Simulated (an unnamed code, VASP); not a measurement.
# One calculation of MgO, two programs

INCAR

```
SYSTEM = MgO
  ALGO = Normal
  EDIFF = 1E-7
  ENCUT = 520
  GGA = CA
  ISIF = 2
  ISMEAR = 0
  LASPH = .True.
  LCHARG = .True.
  LELF = .True.
  LREAL = .False.
  LVHAR = .True.
  LWAVE = .False.
  NBANDS = 36
  NELM = 100
  PREC = Accurate
  SIGMA = 0.05
```

KPOINTS

```
k-points
0
Gamma
  9 9 2
  0 0 0
```

The input POSCAR:

```
MgO
1.0
    2.0806186598     -2.0806186598      0.0000000000
    2.0806186598      0.0000000000     -2.0806186598
    8.5825519716      8.3224746391      8.0623973066
Mg O
6 6
Direct
    1.0000000000     -0.0468750000      0.3750000000
    0.3333333333      0.3072916667      0.2083333333
    0.6666666667      0.5989583333      0.5416666667
    1.0000000000      0.8906250000      0.8750000000
    0.3333333333      0.2447916667      0.7083333333
    0.6666666667      0.6614583333      0.0416666667
    0.6666666667      0.6302083333      0.2916666667
    0.0000000000     -0.0156250000      0.1250000000
    0.3333333333      0.2760416667      0.4583333333
    0.6666666667      0.5677083333      0.7916666667
    1.0000000000      0.9218750000      0.6250000000
    0.3333333333      0.2135416667      0.9583333333
```

Input for the unnamed code:

```yaml
crystal:
  lattice:
    - [2.0806186598, -2.0806186598, 0.0]
    - [2.0806186598, 0.0, -2.0806186598]
    - [8.5825519716, 8.3224746391, 8.0623973066]
  atoms:
    - { symbol: Mg, position: [1.0, -0.046875, 0.375] }
    - { symbol: Mg, position: [0.3333333333, 0.3072916667, 0.2083333333] }
    - { symbol: Mg, position: [0.6666666667, 0.5989583333, 0.5416666667] }
    - { symbol: Mg, position: [1.0, 0.890625, 0.875] }
    - { symbol: Mg, position: [0.3333333333, 0.2447916667, 0.7083333333] }
    - { symbol: Mg, position: [0.6666666667, 0.6614583333, 0.0416666667] }
    - { symbol: O, position: [0.6666666667, 0.6302083333, 0.2916666667] }
    - { symbol: O, position: [0.0, -0.015625, 0.125] }
    - { symbol: O, position: [0.3333333333, 0.2760416667, 0.4583333333] }
    - { symbol: O, position: [0.6666666667, 0.5677083333, 0.7916666667] }
    - { symbol: O, position: [1.0, 0.921875, 0.625] }
    - { symbol: O, position: [0.3333333333, 0.2135416667, 0.9583333333] }
basis:
  ecutwfc: 520.0
kpoints:
  mp_grid: { grid: [9, 9, 2] }
hamiltonian:
  xc: lda
  pseudopotentials: { kind: paw, paw: { folder: soft_1 } }
scf:
  occupations: { method: gaussian, width: 0.05 }
output:
  forces: true
  stress: true
  eigenvalues: true
```

Alike in both runs: task single point; functional LDA; k mesh 9 × 9 × 2; occupations gaussian, width 0.05 eV; no spin polarisation.

```csv
,VASP,unnamed code
version,VASP 6.6.1,unnamed code
potentials or method,"VASP PAW LDA potentials, release 64 (Mg, O), cutoff 520 eV","scalar-relativistic, plane waves, PAW"
valence electrons in the cell,48,96
```

|  | VASP | unnamed code | unnamed code less VASP |
| --- | --- | --- | --- |
| gap on the k mesh at the Fermi level (eV) | 4.90 | 4.91 | +0.005 |
| least direct gap on the mesh (eV) | 4.90 | 4.91 | +0.005 |
| pressure (GPa) | -0.6 | 1.3 | +1.85 |
| traceless stress, the component that is largest in VASP (GPa) | 3.39 | 3.31 | -0.087 |
| rms of the force components (eV/Å) | 0.457 | 0.441 | -0.0160 |

LDA's correlation is that of Perdew and Zunger in VASP and of Perdew and Wang (1992) in the unnamed code. Atom by atom the forces differ by 0.016 eV/Å (rms over components). VASP's potentials hold 48 valence electrons a cell and the unnamed code's 96, so a difference there can come from the potentials and not from the codes.

Cost of the runs:

|  | unnamed code | VASP |
| --- | --- | --- |
| wall time | 58 s | not given |
| run on | 2 threads | 1 core |
| processor | Arm Neoverse N1 | Intel Xeon 6975P-C (Granite Rapids) |
| launch command | `dft run input.yaml --threads 2 --pin off --max-ram 4096MiB --backend cpu --events-out ev --progress --plain --runs-dir out` | `mpirun -np 1 vasp_std > vasp.out` |

Each run was timed once on a host shared with other jobs, which can slow it. A run may also have computed things that aren't shown. The unnamed code was a development build. These times show the scale of the cost.
